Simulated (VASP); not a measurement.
Set up this calculation in VASP 6.6.1, as the native input.

```
Task                               : single point
Functional                         : HSE06
Potentials or basis                : VASP PAW PBE potentials, release 64 (K_sv, Mg, Zn, F)
Cutoff                             : 520 eV
k mesh                             : 1 × 1 × 1
Occupations                        : fermi-dirac, width 0.05 eV
Spin                               : no spin polarisation
Dipole correction                  : no
Grid for exact exchange (PRECFOCK) : Fast
Further INCAR settings             : LREAL = Auto; ALGO = Normal; EDIFF = 1e-06; NBANDS = 174
Share of exact exchange            : 0.25
Screening parameter                : 0.2079 1/Å
```

K2MgZnF6:

```
K Mg Zn F
1.0
     8.04616    0.00000    0.00000
     0.00000    8.04616    0.00000
     0.00000    0.00000    8.04616
K Mg Zn F
8 4 4 24
Direct
  0.99999 0.00035 0.00022
  0.00000 0.00044 0.50004
  0.00012 0.50044 0.00037
  0.99990 0.50045 0.49987
  0.50012 0.00003 0.00028
  0.50041 0.00006 0.49986
  0.50019 0.50060 0.00041
  0.50041 0.50067 0.49988
  0.25018 0.25055 0.25018
  0.25024 0.25051 0.75017
  0.25012 0.75042 0.75016
  0.75018 0.25026 0.75010
  0.25005 0.75054 0.25015
  0.75016 0.25035 0.25002
  0.75011 0.75028 0.25007
  0.75020 0.75030 0.75014
  0.25037 0.25066 0.99991
  0.25037 0.25036 0.50043
  0.24995 0.75032 0.99730
  0.25060 0.75103 0.50308
  0.75027 0.25090 0.99732
  0.75042 0.24950 0.50306
  0.75028 0.74925 0.99979
  0.75004 0.75141 0.50058
  0.00310 0.25065 0.25034
  0.00050 0.25061 0.75012
  0.00049 0.75081 0.25051
  0.00302 0.75025 0.75013
  0.49741 0.25058 0.25017
  0.50003 0.25020 0.75013
  0.49982 0.75059 0.24998
  0.49735 0.75059 0.75037
  0.25049 0.00342 0.24998
  0.25012 0.00076 0.75038
  0.25019 0.49781 0.25029
  0.25043 0.50026 0.74992
  0.75044 0.00076 0.24943
  0.75049 0.00320 0.75128
  0.75017 0.50000 0.25099
  0.74986 0.49745 0.74936
```

The input as run:

POSCAR

```
K2MgZnF6
1.0
    8.0461570000      0.0000000000      0.0000000000
    0.0000000000      8.0461570000      0.0000000000
    0.0000000000      0.0000000000      8.0461570000
K Mg Zn F
8 4 4 24
Direct
    0.9999920000      0.0003520000      0.0002190000
    0.9999960000      0.0004430000      0.5000420000
    0.0001200000      0.5004390000      0.0003670000
    0.9999020000      0.5004500000      0.4998730000
    0.5001230000      0.0000290000      0.0002810000
    0.5004100000      0.0000650000      0.4998600000
    0.5001950000      0.5006050000      0.0004060000
    0.5004060000      0.5006700000      0.4998820000
    0.2501820000      0.2505480000      0.2501840000
    0.2502400000      0.2505060000      0.7501670000
    0.2501240000      0.7504190000      0.7501600000
    0.7501830000      0.2502610000      0.7501040000
    0.2500540000      0.7505430000      0.2501460000
    0.7501570000      0.2503480000      0.2500210000
    0.7501120000      0.7502820000      0.2500660000
    0.7501980000      0.7502980000      0.7501430000
    0.2503710000      0.2506630000      0.9999070000
    0.2503740000      0.2503600000      0.5004320000
    0.2499490000      0.7503240000      0.9973010000
    0.2506030000      0.7510340000      0.5030830000
    0.7502730000      0.2509030000      0.9973210000
    0.7504210000      0.2494980000      0.5030590000
    0.7502790000      0.7492490000      0.9997880000
    0.7500350000      0.7514130000      0.5005800000
    0.0031010000      0.2506530000      0.2503360000
    0.0005030000      0.2506070000      0.7501230000
    0.0004910000      0.7508110000      0.2505110000
    0.0030180000      0.7502490000      0.7501330000
    0.4974080000      0.2505830000      0.2501730000
    0.5000280000      0.2502010000      0.7501260000
    0.4998220000      0.7505920000      0.2499840000
    0.4973490000      0.7505940000      0.7503700000
    0.2504920000      0.0034150000      0.2499790000
    0.2501250000      0.0007560000      0.7503850000
    0.2501910000      0.4978070000      0.2502940000
    0.2504270000      0.5002580000      0.7499160000
    0.7504380000      0.0007630000      0.2494300000
    0.7504930000      0.0031970000      0.7512810000
    0.7501730000      0.5000020000      0.2509920000
    0.7498640000      0.4974450000      0.7493590000
```

INCAR.step1

```
ALGO = Normal
EDIFF = 1E-5
ENCUT = 520
GGA = PE
ISIF = 2
ISMEAR = -1
LASPH = True
LCHARG = False
LREAL = Auto
LWAVE = True
NBANDS = 174
NELM = 60
PREC = Accurate
SIGMA = 0.05
```

INCAR.step2

```
ALGO = Normal
EDIFF = 1E-6
ENCUT = 520
GGA = PE
HFSCREEN = 0.2079
ISIF = 2
ISMEAR = -1
ISTART = 1
LASPH = True
LCHARG = False
LHFCALC = True
LREAL = Auto
LWAVE = False
NBANDS = 174
NELM = 60
PREC = Accurate
PRECFOCK = Fast
SIGMA = 0.05
```

KPOINTS

```
k-points
0
Gamma
  1 1 1
```

Potentials or basis: VASP PAW PBE potentials, release 64 (K_sv, Mg, Zn, F).

The run is started by

```bash
$ cat potpaw_PBE.64/K_sv/POTCAR potpaw_PBE.64/Mg/POTCAR potpaw_PBE.64/Zn/POTCAR potpaw_PBE.64/F/POTCAR > POTCAR
$ cp INCAR.step1 INCAR
$ mpirun -np 1 vasp_gam > vasp.out
$ cp INCAR.step2 INCAR
$ mpirun -np 1 vasp_gam > vasp.out
```

It gave:

```yaml
Pressure: 1.2 GPa
Largest_force: 0.161 eV/Å
Band_gap_on_the_k_mesh: 7.31 eV
```

Caveat: the k points lie up to 0.78 Å⁻¹ apart; the PAW data sets were made with another functional, which shifts forces and pressure a little.

Wall time 11 min on 1 thread of AMD EPYC 7R13 Processor (Zen 3), with other jobs on the host, peak memory 0.64 GiB.
